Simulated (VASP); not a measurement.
# TePt (F-43m) in VASP: notebook

Runs on TePt. Level: PBE. Tasks: electric field gradients, single point.

All numbers are computed with VASP 6.6.1; they aren't measurements. Logs are shortened: lines on timing, memory, paths and dates and some standing lists are left out, and cuts for length are marked.

### Step 1. The cell of the first run

It takes space group F-43m (No. 216, cubic). The conventional cell has a = 5.746 Å, b = 5.746 Å, c = 5.746 Å, α = 90.00°, β = 90.00°, γ = 90.00°. Te (site symmetry -43m) has 4 Pt at 2.49 Å within 3.3 Å. Pt (site symmetry -43m) has 4 Te at 2.49 Å within 3.3 Å.

### Step 2. Electric field gradients, PBE

File INCAR:

```
SYSTEM = TePt
ALGO = Normal
EDIFF = 1E-8
ENCUT = 400
GGA = PE
GGA_COMPAT = .FALSE.
ISIF = 2
ISMEAR = -1
LASPH = .TRUE.
LCHARG = .FALSE.
LEFG = .TRUE.
LREAL = .FALSE.
LWAVE = .FALSE.
NBANDS = 15
NELM = 120
PREC = Accurate
SIGMA = 0.05
```

File KPOINTS:

```
k-points
0
G
  8 8 8
  0 0 0
```

File POSCAR:

```
TePt
1.0
    0.0000000000      2.8730281600      2.8730281600
    2.8730281600      0.0000000000      2.8730281600
    2.8730281600      2.8730281600      0.0000000000
Te Pt
1 1
Direct
    0.7500000000      0.7500000000      0.7500000000
    0.0000000000      0.0000000000      0.0000000000
```

Potentials or basis: VASP PAW PBE potentials, release 64 (Te, Pt).

Command:

```bash
$ cat potpaw_PBE.64/Te/POTCAR potpaw_PBE.64/Pt/POTCAR > POTCAR
$ mpirun -np 1 vasp_std > vasp.out
```

OUTCAR:

```text
SYSTEM = TePt
   EDIFF = 1E-8
   ENCUT = 400
   GGA = PE
   ISIF = 2
   ISMEAR = -1
   LASPH = .TRUE.
   LREAL = .FALSE.
   NELM = 120
   PREC = Accurate

 ion  position               nearest neighbor table
   1  0.750  0.750  0.750-   2 2.49   2 2.49   2 2.49   2 2.49
   2  0.000  0.000  0.000-   1 2.49   1 2.49   1 2.49   1 2.49

  LATTYP: Found a face centered cubic cell.
 ALAT       =     5.7460563200

  Lattice vectors:

 A1 = (   0.0000000000,   2.8730281600,   2.8730281600)
 A2 = (   2.8730281600,   0.0000000000,   2.8730281600)
 A3 = (   2.8730281600,   2.8730281600,   0.0000000000)

Analysis of symmetry for initial positions (statically):
=====================================================================
 Subroutine PRICEL returns:
 Original cell was already a primitive cell.

 Routine SETGRP: Setting up the symmetry group for a
 face centered cubic supercell.

 Subroutine GETGRP returns: Found 24 space group operations
 (whereof 24 operations were pure point group operations)
 out of a pool of 48 trial point group operations.

The static configuration has the point symmetry T_d .

Analysis of symmetry for dynamics (positions and initial velocities):
=====================================================================
 Subroutine PRICEL returns:
 Original cell was already a primitive cell.

 Routine SETGRP: Setting up the symmetry group for a
 face centered cubic supercell.

 Subroutine GETGRP returns: Found 24 space group operations
 (whereof 24 operations were pure point group operations)
 out of a pool of 48 trial point group operations.

The dynamic configuration has the point symmetry T_d .

 Subroutine INISYM returns: Found 24 space group operations
 (whereof 24 operations are pure point group operations),
 and found     1 'primitive' translations

----------------------------------------------------------------------------------------

                                     Primitive cell

  volume of cell :      47.4296

  direct lattice vectors                    reciprocal lattice vectors
     0.000000000  2.873028160  2.873028160    -0.174032405  0.174032405  0.174032405
     2.873028160  0.000000000  2.873028160     0.174032405 -0.174032405  0.174032405
     2.873028160  2.873028160  0.000000000     0.174032405  0.174032405 -0.174032405

  length of vectors
[... 127 lines left out ...]

  energy without entropy =       -9.08255682  energy(sigma->0) =       -9.08909463

 E-fermi :   8.0302     XC(G=0): -10.4917

 val. band max:        7.9862115174   @ k =   0.2500   0.1250   0.0000
 cond. band min:       8.0487876193   @ k =  -0.3750   0.1250   0.0000
 fundamental gap:      0.0625761020
 Fermi energy:         8.0301641970

 k-point     1 :       0.0000    0.0000    0.0000
  band No.  band energies     occupation
      1      -5.7302      2.00000
      2       2.2760      2.00000
      3       2.2760      2.00000
      4       2.2760      2.00000
      5       4.5884      2.00000
      6       4.5884      2.00000
      7      10.4492      0.00000
      8      11.2651      0.00000
      9      11.2651      0.00000
     10      11.2651      0.00000
     11      13.8059      0.00000
     12      13.8059      0.00000
     13      13.8059      0.00000
     14      16.7700      0.00000
[... 401 lines left out ...]
      2       1.8508      2.00000
      3       2.3744      2.00000
      4       2.9515      2.00000
      5       4.3994      2.00000
      6       4.6730      2.00000
      7       5.2411      2.00000
      8       7.2048      2.00000
      9       8.1635      0.12997
     10      12.9814      0.00000
     11      14.2728      0.00000
     12      15.7689      0.00000
     13      17.8292      0.00000
     14      18.6562      0.00000
     15      19.4990      0.00000

 [... further k-points ...]
[... 5 lines left out ...]
  --------------------------------------------------------------------------------------
  -------------------------------------------------------------------------------------
  Total        5.2787159      5.2787159      5.2787159      0.0000000      0.0000000      0.0000000
  in kB      178.3155533    178.3155533    178.3155533      0.0000000      0.0000000      0.0000000
  external PRESSURE =     178.3155533 kB  Pullay stress =       0.0000000 kB

 VOLUME and BASIS-vectors are now :
 -----------------------------------------------------------------------------
  energy-cutoff  :      400.00
  volume of cell :       47.43
      direct lattice vectors                 reciprocal lattice vectors
     0.000000000  2.873028160  2.873028160    -0.174032405  0.174032405  0.174032405
     2.873028160  0.000000000  2.873028160     0.174032405 -0.174032405  0.174032405
     2.873028160  2.873028160  0.000000000     0.174032405  0.174032405 -0.174032405

 POSITION                                       TOTAL-FORCE (eV/Angst)
 -----------------------------------------------------------------------------------
      4.30954      4.30954      4.30954        -0.000000     -0.000000     -0.000000
      0.00000      0.00000      0.00000         0.000000      0.000000      0.000000
 -----------------------------------------------------------------------------------
    total drift:                                0.000001      0.000001      0.000001

  FREE ENERGIE OF THE ION-ELECTRON SYSTEM (eV)
  ---------------------------------------------------
  free  energy   TOTEN  =        -9.0956324315 eV

  energy  without entropy=       -9.0825568216  energy(sigma->0) =       -9.08909463

 Electric field gradients (V/A^2)
---------------------------------------------------------------------
 ion       V_xx      V_yy      V_zz      V_xy      V_xz      V_yz
---------------------------------------------------------------------
   1       0.000    -0.000     0.000    -0.000    -0.000    -0.000
   2      -0.000    -0.000    -0.000     0.001     0.001     0.001
---------------------------------------------------------------------

 Electric field gradients after diagonalization (V/A^2)
 (convention: |V_zz| > |V_xx| > |V_yy|)
----------------------------------------------------------------------
 ion       V_xx      V_yy      V_zz     asymmetry (V_yy - V_xx)/ V_zz
----------------------------------------------------------------------
   1       0.000     0.000    -0.000       0.000
   2      -0.001    -0.001     0.001       0.000
----------------------------------------------------------------------

           NMR quadrupolar parameters

 Cq : quadrupolar parameter    Cq=e*Q*V_zz/h
 eta: asymmetry parameters     (V_yy - V_xx)/ V_zz
 Q  : nuclear electric quadrupole moment in mb (millibarn)
----------------------------------------------------------------------
 ion       Cq(MHz)       eta       Q (mb)
----------------------------------------------------------------------
   1      -0.000       0.000       1.000
   2       0.000       0.000       1.000
----------------------------------------------------------------------
```

stdout:

```text
POSCAR found type information on POSCAR TePt
 POSCAR found :  2 types and       2 ions
 scaLAPACK will be used
 LDA part: xc-table for (Slater+PW92), standard interpolation
 POSCAR, INCAR and KPOINTS ok, starting setup
 FFT: planning ... GRIDC
 FFT: planning ... GRID_SOFT
 FFT: planning ... GRID
 WAVECAR not read
 entering main loop
ion   1

ion   2
```

It took 12 s on 1 thread of AMD EPYC 9R45 (Zen 5), shared host; peak memory 0.13 GiB.

What came out:

- Free energy: -9.0956 eV
- Pressure: 17.8 GPa
- Band gap on the k mesh: zero (bands 8 and 9 overlap by 4.82 eV)
- Largest electric field gradient by atom: zero within the noise of the run

Caveat: the cell stands under pressure; spin-orbit coupling is left out, which moves the levels of the heavy elements.

### Step 3. Single point, PBE

POSCAR is that of step 2.

File INCAR.step1:

```
SYSTEM = TePt
ALGO = Normal
EDIFF = 1E-6
ENCUT = 400
GGA = PE
GGA_COMPAT = .False.
ISIF = 2
ISMEAR = -1
LASPH = .True.
LCHARG = .True.
LMAXMIX = 4
LORBIT = 11
LREAL = .False.
LWAVE = .False.
NBANDS = 15
NEDOS = 2001
NELM = 120
PREC = Accurate
SIGMA = 0.05
```

File KPOINTS.step1:

```
k-points
0
Gamma
  8 8 8
  0 0 0
```

File INCAR.step2:

```
SYSTEM = TePt
ALGO = Normal
EDIFF = 1E-6
ENCUT = 400
GGA = PE
GGA_COMPAT = .False.
ICHARG = 11
ISIF = 2
ISMEAR = -5
LASPH = .True.
LCHARG = .False.
LMAXMIX = 4
LORBIT = 10
LREAL = .False.
LWAVE = .False.
NBANDS = 15
NEDOS = 1001
NELM = 120
PREC = Accurate
SIGMA = 0.05
```

File KPOINTS.step2:

```
k-points
0
Gamma
  12 12 12
  0 0 0
```

Potentials or basis: VASP PAW PBE potentials, release 64 (Te, Pt).

Command:

```bash
$ cat potpaw_PBE.64/Te/POTCAR potpaw_PBE.64/Pt/POTCAR > POTCAR
$ cp INCAR.step1 INCAR
$ cp KPOINTS.step1 KPOINTS
$ mpirun -np 1 vasp_std > vasp.out
$ cp INCAR.step2 INCAR
$ cp KPOINTS.step2 KPOINTS
$ mpirun -np 1 vasp_std > vasp.out
```

Wall time 23 s (1 thread of AMD EPYC 9R45 (Zen 5), shared host); peak memory 0.14 GiB.

The run converged. Its results:

- Valence electrons inside the program's atomic spheres: Te 3.46; Pt 9.67

Levels at points of the mesh, in eV from the Fermi level:
```tsv
k point	band 4	band 5	band 6	band 7	band 8	band 9	band 10	band 11	band 12	band 13
(0.00, 0.00, 0.00)	-5.77	-3.46	-3.46	2.40	3.22	3.22	3.22	5.76	5.76	5.76
(0.50, 0.00, 0.00)	-5.42	-3.34	-3.34	-3.08	0.92	0.92	3.26	7.19	7.19	8.25
(0.50, 0.50, 0.00)	-4.57	-3.40	-3.17	-3.04	-1.60	-1.60	4.48	4.50	11.24	11.56
```

Caveat: spin-orbit coupling is left out, which moves the levels of the heavy elements; tetrahedron occupations give inexact forces and stress in metals.
